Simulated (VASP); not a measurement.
# HfO2 (Fm-3m) in VASP: single point with r2SCAN+rVV10

Aim: the single point of HfO2 with r2SCAN+rVV10.

Everything below comes from runs of VASP 6.6.1. Logs are shortened: lines on timing, memory, paths and dates and some standing lists are left out, and cuts for length are marked.

**1. The cell of the first run**

The structure is cubic, space group Fm-3m (No. 225). The conventional cell has a = 5.047 Å, b = 5.047 Å, c = 5.047 Å, α = 90.00°, β = 90.00°, γ = 90.00°. Hf (site symmetry m-3m) has 8 O at 2.19 Å within 2.9 Å. O (site symmetry -43m) has 4 Hf at 2.19 Å and 6 O at 2.52 Å within 2.9 Å.

**2. Single point, r2SCAN+rVV10**

The input, POSCAR:

```
HfO2
1.0
    0.0000000000      2.5237004763      2.5237004763
    2.5237004763      0.0000000000      2.5237004763
    2.5237004763      2.5237004763      0.0000000000
Hf O
1 2
Direct
    0.0000000000      0.0000000000      0.0000000000
    0.2500000000      0.2500000000      0.2500000000
    0.7500000000      0.7500000000      0.7500000000
```

The input, INCAR.step1:

```
  ALGO = Normal
  EDIFF = 1E-5
  ENCUT = 660
  GGA = PE
  GGA_COMPAT = False
  ISMEAR = 0
  LASPH = True
  LCHARG = False
  LREAL = False
  LWAVE = True
  NBANDS = 18
  NELM = 120
  PREC = Accurate
  SIGMA = 0.02
```

The input, INCAR.step2:

```
  ALGO = Normal
  BPARAM = 11.95
  CPARAM = 0.0093
  EDIFF = 1E-6
  ENCUT = 660
  GGA_COMPAT = False
  ISIF = 2
  ISMEAR = 0
  ISTART = 1
  IVDW_NL = 2
  LASPH = True
  LCHARG = False
  LMIXTAU = True
  LREAL = False
  LUSE_VDW = True
  LWAVE = False
  METAGGA = R2SCAN
  NBANDS = 18
  NELM = 120
  PREC = Accurate
  SIGMA = 0.02
```

The input, KPOINTS:

```
k-points
0
Gamma
  8 8 8
```

Potentials or basis: VASP PAW PBE potentials, release 64 (Hf_pv, O).

Run with:

```console
> cat potpaw_PBE.64/Hf_pv/POTCAR potpaw_PBE.64/O/POTCAR > POTCAR
> cp INCAR.step1 INCAR
> mpirun -np 1 vasp_std > vasp.out
> cp INCAR.step2 INCAR
> mpirun -np 1 vasp_std > vasp.out
```

OUTCAR:

```text
BPARAM = 11.95
   EDIFF = 1E-6
   ENCUT = 660
   ISIF = 2
   ISMEAR = 0
   ISTART = 1
   IVDW_NL = 2
   LASPH = True
   LREAL = False
   METAGGA = R2SCAN
   NELM = 120
   PREC = Accurate

 ion  position               nearest neighbor table
   1  0.000  0.000  0.000-   3 2.19   3 2.19   3 2.19   2 2.19   3 2.19   2 2.19   2 2.19   2 2.19

   2  0.250  0.250  0.250-   1 2.19   1 2.19   1 2.19   1 2.19
   3  0.750  0.750  0.750-   1 2.19   1 2.19   1 2.19   1 2.19

  LATTYP: Found a face centered cubic cell.
 ALAT       =     5.0474009526

  Lattice vectors:

 A1 = (   0.0000000000,   2.5237004763,   2.5237004763)
 A2 = (   2.5237004763,   0.0000000000,   2.5237004763)
 A3 = (   2.5237004763,   2.5237004763,   0.0000000000)

Analysis of symmetry for initial positions (statically):
=====================================================================
 Subroutine PRICEL returns:
 Original cell was already a primitive cell.

 Routine SETGRP: Setting up the symmetry group for a
 face centered cubic supercell.

 Subroutine GETGRP returns: Found 48 space group operations
 (whereof 48 operations were pure point group operations)
 out of a pool of 48 trial point group operations.

The static configuration has the point symmetry O_h .

Analysis of symmetry for dynamics (positions and initial velocities):
=====================================================================
 Subroutine PRICEL returns:
 Original cell was already a primitive cell.

 Routine SETGRP: Setting up the symmetry group for a
 face centered cubic supercell.

 Subroutine GETGRP returns: Found 48 space group operations
 (whereof 48 operations were pure point group operations)
 out of a pool of 48 trial point group operations.

The dynamic configuration has the point symmetry O_h .

 Subroutine INISYM returns: Found 48 space group operations
 (whereof 48 operations are pure point group operations),
 and found     1 'primitive' translations

----------------------------------------------------------------------------------------

                                     Primitive cell

  volume of cell :      32.1472

  direct lattice vectors                    reciprocal lattice vectors
[... 81 lines left out ...]
   ISTART =      1    job   : 0-new  1-cont  2-samecut
   ICHARG =      0    charge: 1-file 2-atom 10-const
   ISPIN  =      1    spin polarized calculation?
   LNONCOLLINEAR =      F non collinear calculations
   LSORBIT =      F    spin-orbit coupling
   LASPH  =      T    aspherical Exc in radial PAW
   ENCUT  =  660.0 eV  48.51 Ry    6.96 a.u.   7.48  7.48  7.48*2*pi/ulx,y,z
   NELM   =    120;   NELMIN=  2; NELMDL=  0     # of ELM steps
   EDIFF  = 0.1E-05   stopping-criterion for ELM
   LREAL  =      F    real-space projection
   EDIFFG = 0.1E-04   stopping-criterion for IOM
   NSW    =      0    number of steps for IOM
   IBRION =     -1    ionic relax: 0-MD 1-quasi-New 2-CG
   NFREE  =      0    steps in history (QN), initial steepest desc. (CG)
   ISIF   =      2    stress and relaxation
   ISYM   =      2    0-nonsym 1-usesym 2-fastsym
   POTIM  = 0.5000    time-step for ionic-motion
   TEBEG  =    0.0;   TEEND  =   0.0 temperature during run
   PSTRESS=    0.0 pullay stress
   NELECT =      22.0000    total number of electrons
   NUPDOWN=      -1.0000    fix difference up-down
   EMIN   =  10.00;   EMAX   =-10.00  energy-range for DOS
   EFERMI =   0.00;   METHOD = LEGACY
   ISMEAR =     0;   SIGMA  =   0.02  broadening in eV -4-tet -1-fermi 0-gaus
   EFERMI_NEDOS =   21; number of points for ismear=-14 and -15
   IALGO  =     38    algorithm
   IMIX   =      4    mixing-type and parameters
     AMIX     =   0.40;   BMIX     =  1.00
     AMIX_MAG =   1.60;   BMIX_MAG =  1.00
  volume/ion in A,a.u.               =      10.72        72.31
  Fermi-wavevector in a.u.,A,eV,Ry     =   1.442673  2.726257 28.317881  2.081306
  Thomas-Fermi vector in A             =   2.561167
   LORBIT       =      0    0 simple, 1 ext, 2 COOP (PROOUT), +10 PAW based schemes
   METAGGA = R2SCAN    functional components
   LHFCALC =     F    Hartree Fock is set to
   AEXX    =    0.0000 exact exchange contribution
   IVDW_NL    =     2    kernel type
   BPARAM     =11.9500
   IVDW    =     0    specifies the selected vdW correction
   LEPSILON=     F    determine dielectric tensor
   LRPA    =     F    only Hartree local field effects (RPA)
 non-spin polarized calculation
 Gauss-broadening in eV      SIGMA  =   0.02
  energy-cutoff  :      660.00
  volume of cell :       32.15
 maximum number of plane-waves:      1254
 NGX is ok and might be reduce to    30
   NGX = 15   NGY = 15   NGZ = 15

 number of electron      21.9999999 magnetization

 Free energy of the ion-electron system (eV)
  ---------------------------------------------------
  ext. energy  EPLUGINS =         0.00000000
  ---------------------------------------------------
  free energy    TOTEN  =       -68.08231145 eV

  energy without entropy =      -68.08231145  energy(sigma->0) =      -68.08231145

 E-fermi :   4.2158     XC(G=0): -12.7128

 val. band max:        4.0091369276   @ k =   0.5000   0.5000   0.0000
 cond. band min:       8.3102138662   @ k =   0.5000   0.5000   0.0000
 fundamental gap:      4.3010769386
 Fermi energy:         4.2157977846

 k-point     1 :       0.0000    0.0000    0.0000
  band No.  band energies     occupation
      1     -26.5540      2.00000
      2     -26.5540      2.00000
      3     -26.5540      2.00000
      4     -15.8080      2.00000
      5     -12.7321      2.00000
      6      -1.5221      2.00000
[... 481 lines left out ...]
      5     -13.6208      2.00000
      6      -0.9875      2.00000
[... 10 lines left out ...]
     17      15.5814      0.00000
     18      16.7852      0.00000

 [... further k-points ...]
[... 5 lines left out ...]
  --------------------------------------------------------------------------------------
  -------------------------------------------------------------------------------------
  Total       -0.7995132     -0.7995132     -0.7995132      0.0000000     -0.0000000     -0.0000000
  in kB      -39.8467384    -39.8467384    -39.8467384      0.0000000     -0.0000000     -0.0000000
  external PRESSURE =     -39.8467384 kB  Pullay stress =       0.0000000 kB

 VOLUME and BASIS-vectors are now :
 -----------------------------------------------------------------------------
  energy-cutoff  :      660.00
  volume of cell :       32.15
      direct lattice vectors                 reciprocal lattice vectors
     0.000000000  2.523700476  2.523700476    -0.198121768  0.198121768  0.198121768
     2.523700476  0.000000000  2.523700476     0.198121768 -0.198121768  0.198121768
     2.523700476  2.523700476  0.000000000     0.198121768  0.198121768 -0.198121768

 POSITION                                       TOTAL-FORCE (eV/Angst)
 -----------------------------------------------------------------------------------
      0.00000      0.00000      0.00000         0.000000     -0.000000     -0.000000
      1.26185      1.26185      1.26185        -0.000000     -0.000000     -0.000000
      3.78555      3.78555      3.78555         0.000000      0.000000      0.000000
 -----------------------------------------------------------------------------------
    total drift:                                0.000000     -0.000000      0.000000

  FREE ENERGIE OF THE ION-ELECTRON SYSTEM (eV)
  ---------------------------------------------------
  free  energy   TOTEN  =       -68.0823114483 eV

  energy  without entropy=      -68.0823114483  energy(sigma->0) =      -68.08231145
```

OUTCAR.step1:

```text
EDIFF = 1E-5
   ENCUT = 660
   GGA = PE
   ISMEAR = 0
[... 731 lines left out ...]
      0.00000      0.00000      0.00000         0.000000      0.000000      0.000000
      1.26185      1.26185      1.26185         0.000000      0.000000      0.000000
      3.78555      3.78555      3.78555        -0.000000     -0.000000     -0.000000
 -----------------------------------------------------------------------------------
    total drift:                                0.000000     -0.000000      0.000000

  FREE ENERGIE OF THE ION-ELECTRON SYSTEM (eV)
  ---------------------------------------------------
  free  energy   TOTEN  =       -30.2523856260 eV

  energy  without entropy=      -30.2523856260  energy(sigma->0) =      -30.25238563
```

It took 3 min on 1 thread of Intel Xeon 8481C, shared host; peak memory 0.29 GiB.

Results:

* Free energy: -68.0823 eV
* Pressure: -4.0 GPa
* Band gap on the k mesh: 4.30 eV

Levels at points of the mesh, in eV from the valence-band top:
| k point | band 9 | band 10 | band 11 | band 12 | band 13 | band 14 |
| --- | --- | --- | --- | --- | --- | --- |
| (0.00, 0.00, 0.00) | -0.65 | -0.65 | -0.65 | 4.43 | 4.43 | 6.48 |
| (0.50, 0.00, 0.00) | -2.85 | -1.91 | -1.91 | 5.14 | 5.14 | 7.63 |
| (0.50, 0.50, 0.00) | -1.58 | -1.58 | 0.00 | 4.30 | 6.08 | 7.30 |

Caveat: the cell stands under tension; the PAW data sets were made with another functional, which shifts forces and pressure a little; spin-orbit coupling is left out, which moves the levels of the heavy elements. A k mesh can miss the band edges.
